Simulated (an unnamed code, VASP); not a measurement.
# TiNi: VASP beside the unnamed code

```
Ni Ti
1.0
     3.74393    0.00000    0.00000
     0.00000    3.74393    0.00000
     0.00000    0.00000    3.56202
Ni Ti
2 2
Direct
  0.00000 0.00000 0.00000
  0.50000 0.50000 0.00000
  0.50000 0.00000 0.51920
  0.00000 0.50000 0.48080
```

Alike in both runs: task single point; functional PBEsol; k mesh 7 × 7 × 7; occupations fermi-dirac, width 0.05 eV; collinear spin.

|  | VASP | unnamed code |
| --- | --- | --- |
| version | VASP 6.6.1 | unnamed code |
| potentials or method | VASP PAW PBE potentials, release 64 (Ni, Ti_sv) | unnamed-code PAW |
| plane-wave cutoff (eV) | 550 | 420 |
| valence electrons in the cell | 44 | 60 |

The unnamed code gave:

- gap on the k mesh at the Fermi level (eV): none
- pressure (GPa): 5.6
- traceless stress, the component that is largest in VASP (GPa): -1.84
- rms of the force components (eV/Å): 0.068
- net moment per atom (μB): 0.00

What did VASP give for the same quantities?

gap on the k mesh at the Fermi level (eV): none; pressure (GPa): 5.3; traceless stress, the component that is largest in VASP (GPa): -2.00; rms of the force components (eV/Å): 0.066; net moment per atom (μB): 0.00.

VASP's potentials were made for PBE, not for PBEsol. Atom by atom the forces differ by 0.003 eV/Å (rms over components). A gap of «none» marks a metal or a gap that the smearing closes. VASP's potentials hold 44 valence electrons a cell and the unnamed code's 60, so a difference there can come from the potentials and not from the codes.

Run times:

- unnamed code: 18 s of wall time on 1 thread of an Intel Xeon at 2.3 GHz, started by `dft run input.yaml --threads 1 --pin off --max-ram 3584MiB --backend cpu --events-out ev --progress --plain --runs-dir out`.

Each run was timed once on a host shared with other jobs, which can slow it. A time includes anything else that the run computed. The unnamed code was a development build.
